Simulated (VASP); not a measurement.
# K in VASP: a series of runs, part 3 of 3

VASP 6.6.1. Earlier steps stand in the parts before.

## Step 6: Single point, LDA

This run uses another cell than the first one.

File INCAR:

```
PREC = Accurate ; ENCUT = 520
EDIFF = 1E-6 ; ISMEAR = -1
SIGMA = 0.08 ; LREAL = False
LASPH = True ; NELM = 60
ALGO = Normal ; ISIF = 2
LWAVE = False ; LCHARG = False
LDIPOL = True ; IDIPOL = 3
DIPOL = 0.5 0.5 0.500 ; EFIELD = -0.5
NBANDS = 10
```

File KPOINTS:

```
regular mesh
0
Gamma
  8 8 1
```

File POSCAR:

```
K
1.0
    4.3720284699      0.0000000000      0.0000000000
   -1.4573428233      4.1219879715      0.0000000000
    0.0000000000      0.0000000000     20.0000000000
K
1
Direct
    0.0000000000      0.0000000000      0.5000000000
```

Potentials or basis: VASP PAW LDA potentials, release 64 (K_sv).

Launch:

```sh
$ cat potpaw_LDA.64/K_sv/POTCAR > POTCAR
$ mpirun -np 1 vasp_std > vasp.out
```

OUTCAR:

```text
PREC = Accurate
   ENCUT = 520
   EDIFF = 1E-6
   ISMEAR = -1
   LREAL = False
   LASPH = True
   NELM = 60
   ISIF = 2

 ion  position               nearest neighbor table
   1  0.000  0.000  0.500-

  LATTYP: Found a base centered orthorhombic cell.
 ALAT       =     5.0483836280
 B/A-ratio  =     1.4142135624
 C/A-ratio  =     3.9616640639

  Lattice vectors:

 A1 = (   4.3720284699,   0.0000000000,   0.0000000000)
 A2 = (  -1.4573428233,   4.1219879715,   0.0000000000)
 A3 = (   0.0000000000,   0.0000000000,  20.0000000000)

Analysis of symmetry for initial positions (statically):
=====================================================================
 Subroutine PRICEL returns:
 Original cell was already a primitive cell.

 Routine SETGRP: Setting up the symmetry group for a
 base centered orthorhombic supercell.

 Subroutine GETGRP returns: Found  8 space group operations
 (whereof  8 operations were pure point group operations)
 out of a pool of  8 trial point group operations.

The static configuration has the point symmetry D_2h.

Analysis of symmetry for dynamics (positions and initial velocities):
=====================================================================
 An external electric field (EFIELD) may reduce the allowed symmetry operations
 Subroutine PRICEL returns:
 Original cell was already a primitive cell.

 Routine SETGRP: Setting up the symmetry group for a
 base centered orthorhombic supercell.

 Subroutine GETGRP returns: Found  4 space group operations
 (whereof  4 operations were pure point group operations)
 out of a pool of  8 trial point group operations.

The dynamic configuration has the point symmetry C_2v.

 Subroutine INISYM returns: Found  4 space group operations
 (whereof  4 operations are pure point group operations),
 and found     1 'primitive' translations

----------------------------------------------------------------------------------------

                                     Primitive cell

  volume of cell :     360.4290

  direct lattice vectors                    reciprocal lattice vectors
[... 113 lines left out ...]
  energy-cutoff  :      520.00
  volume of cell :      360.43
 maximum number of plane-waves:      9752
 NGX is ok and might be reduce to    36
   NGX = 17   NGY = 17   NGZ = 75

 number of electron       9.0000001 magnetization

 dipolmoment           0.000000      0.000000     -0.269153 electrons x Angstroem

 Free energy of the ion-electron system (eV)
  ---------------------------------------------------
  ext. energy  EPLUGINS =         0.00000000
  ---------------------------------------------------
  free energy    TOTEN  =        -0.94116757 eV

  energy without entropy =       -0.92116645  energy(sigma->0) =       -0.93116701

 E-fermi :  -2.2056     XC(G=0):  -1.9446

 val. band max:       -2.2426014818   @ k =  -0.3750   0.2500   0.0000
 cond. band min:      -2.0174476354   @ k =   0.2500   0.2500   0.0000
 fundamental gap:      0.2251538464
 Fermi energy:        -2.2055808683

 k-point     1 :       0.0000    0.0000    0.0000
  band No.  band energies     occupation
      1     -34.3056      2.00000
      2     -18.0372      2.00000
      3     -17.9687      2.00000
      4     -17.9646      2.00000
      5      -3.6257      2.00000
      6      -1.9569      0.08557
      7      -1.4491      0.00016
      8      -0.3090      0.00000
      9       0.5784      0.00000
     10       1.2397      0.00000
[... 248 lines left out ...]
 k-point    21 :       0.5000    0.5000    0.0000
  band No.  band energies     occupation
      1     -34.2983      2.00000
      2     -18.0585      2.00000
      3     -18.0223      2.00000
      4     -18.0078      2.00000
      5      -0.9171      0.00000
      6      -0.5653      0.00000
      7       0.2527      0.00000
      8       0.8599      0.00000
      9       1.1040      0.00000
     10       1.2394      0.00000

------------------------ aborting loop because EDIFF is reached ----------------------------------------

 vacuum level on the upper side and lower side of the slab       (xc-potential included)         3.262        -3.984

  FORCE on cell =-STRESS in cart. coord.  units (eV):
  Direction    XX          YY          ZZ          XY          YZ          ZX
  --------------------------------------------------------------------------------------
  -------------------------------------------------------------------------------------
  Total       -0.0725011     -0.1741936     -0.1167234     -0.1438149      0.0000000      0.0000000
  in kB       -0.3222815     -0.7743244     -0.5188584     -0.6392853      0.0000000      0.0000000
  external PRESSURE =      -0.5384881 kB  Pullay stress =       0.0000000 kB

 VOLUME and BASIS-vectors are now :
 -----------------------------------------------------------------------------
  energy-cutoff  :      520.00
  volume of cell :      360.43
      direct lattice vectors                 reciprocal lattice vectors
     4.372028470  0.000000000  0.000000000     0.228726781  0.080867129  0.000000000
    -1.457342823  4.121987972  0.000000000     0.000000000  0.242601387  0.000000000
     0.000000000  0.000000000 20.000000000     0.000000000  0.000000000  0.050000000

 POSITION                                       TOTAL-FORCE (eV/Angst)
 -----------------------------------------------------------------------------------
      0.00000      0.00000     10.00000        -0.000000      0.000000      0.000690
 -----------------------------------------------------------------------------------
    total drift:                                0.000000      0.000000      0.000690

  FREE ENERGIE OF THE ION-ELECTRON SYSTEM (eV)
  ---------------------------------------------------
  free  energy   TOTEN  =        -0.9411675651 eV

  energy  without entropy=       -0.9211664514  energy(sigma->0) =       -0.93116701

 vacuum level on the upper side and lower side of the slab         3.849        -3.336
```

OSZICAR:

```text
N       E                     dE             d eps       ncg     rms          rms(c)
DAV:   1     0.518711251313E+02    0.51871E+02   -0.31193E+03   494   0.518E+02
DAV:   2     0.442011044670E+01   -0.47451E+02   -0.46809E+02   450   0.153E+02
DAV:   3    -0.505870906515E+00   -0.49260E+01   -0.49112E+01   690   0.411E+01
[... 12 lines left out ...]
DAV:  16    -0.941117425749E+00   -0.75637E-04   -0.16884E-05   472   0.575E-03    0.209E-03
DAV:  17    -0.941149252267E+00   -0.31827E-04   -0.41907E-06   540   0.639E-03    0.817E-04
DAV:  18    -0.941163006131E+00   -0.13754E-04   -0.14159E-06   514   0.298E-03    0.106E-03
DAV:  19    -0.941167520742E+00   -0.45146E-05   -0.10149E-06   436   0.245E-03    0.611E-04
DAV:  20    -0.941167565116E+00   -0.44373E-07   -0.20955E-08   574   0.422E-04
   1 F= -.94116757E+00 E0= -.93116701E+00  d E =-.200011E-01
```

stdout:

```text
POSCAR found type information on POSCAR K
 POSCAR found :  1 types and       1 ions
 scaLAPACK will be used
 LDA part: xc-table for (Slater(with rela. corr.)+CA(PZ))
 , standard interpolation
 POSCAR, INCAR and KPOINTS ok, starting setup
 FFT: planning ... GRIDC
 FFT: planning ... GRID_SOFT
 FFT: planning ... GRID
 WAVECAR not read
 entering main loop
```

It took 3.4 min on 1 thread of Intel Xeon 8259CL, shared host; peak memory 0.37 GiB.

Results:

- Free energy: -0.9412 eV
- Band gap on the k mesh: zero (an odd number of electrons rules out a gap without spin polarisation)

Levels at points of the mesh, in eV from the Fermi level:
```csv
k point,band 1,band 2,band 3,band 4,band 5,band 6,band 7,band 8,band 9,band 10
"(0.00, 0.00, 0.00)",-32.10,-15.83,-15.76,-15.76,-1.42,0.25,0.76,1.90,2.78,3.45
"(0.50, 0.00, 0.00)",-32.10,-15.84,-15.82,-15.76,0.80,0.95,2.04,2.43,2.60,2.92
"(0.50, 0.50, 0.00)",-32.09,-15.85,-15.82,-15.80,1.29,1.64,2.46,3.07,3.31,3.44
```

## Step 7: Single point, LDA

This run uses another cell than the first one.

File INCAR:

```
PREC = Accurate
ENCUT = 520
EDIFF = 1E-6
ISMEAR = -1
SIGMA = 0.08
LREAL = False
LASPH = True
NELM = 60
ALGO = Normal
ISIF = 2
LWAVE = False
LCHARG = False
LDIPOL = True
IDIPOL = 3
DIPOL = 0.5 0.5 0.500
GGA = CA
EFIELD = -0.5
NBANDS = 10
```

File KPOINTS:

```
Automatic mesh
0
Gamma
  8 8 1
```

POSCAR is that of step 6.

Launch:

```sh
$ cat potpaw_LDA.64/K_sv/POTCAR > POTCAR
$ mpirun -np 1 vasp_std > vasp.out
```

Run time: 2.7 min. Hardware: 1 thread of Intel Xeon 8259CL, shared host; peak memory 0.37 GiB.

It converged, with:

```
Free energy            : -0.9412 eV
Band gap on the k mesh : zero (an odd number of electrons rules out a gap without spin polarisation)
```

Levels at points of the mesh, in eV from the Fermi level:
```csv
k point,band 3,band 4,band 5,band 6,band 7,band 8
"(0.00, 0.00, 0.00)",-15.76,-15.76,-1.42,0.25,0.76,1.90
"(0.50, 0.00, 0.00)",-15.82,-15.76,0.80,0.95,2.04,2.43
"(0.50, 0.50, 0.00)",-15.82,-15.80,1.29,1.64,2.46,3.07
```

## Step 8: Overview

| cell | electric field (eV/Å) | gap on the mesh (eV) |
| --- | --- | --- |
| a = 4.372, b = 4.372, c = 7.000 Å, angles 90.0, 90.0, 109.5°, 1 atom | - | none |
| a = 4.372, b = 4.372, c = 20.000 Å, angles 90.0, 90.0, 109.5°, 1 atom | - | none |
| a = 4.372, b = 4.372, c = 20.000 Å, angles 90.0, 90.0, 109.5°, 1 atom | -0.5 eV/Å | none |

Alike in all rows: task single point; level LDA; potentials or basis VASP PAW LDA potentials, release 64 (K_sv); no spin polarisation; k mesh 8 × 8 × 1; cutoff (eV) 520; smearing fermi-dirac 0.08 eV.

Total energies depend on the potentials used, so only differences within one code and one set of settings carry meaning.
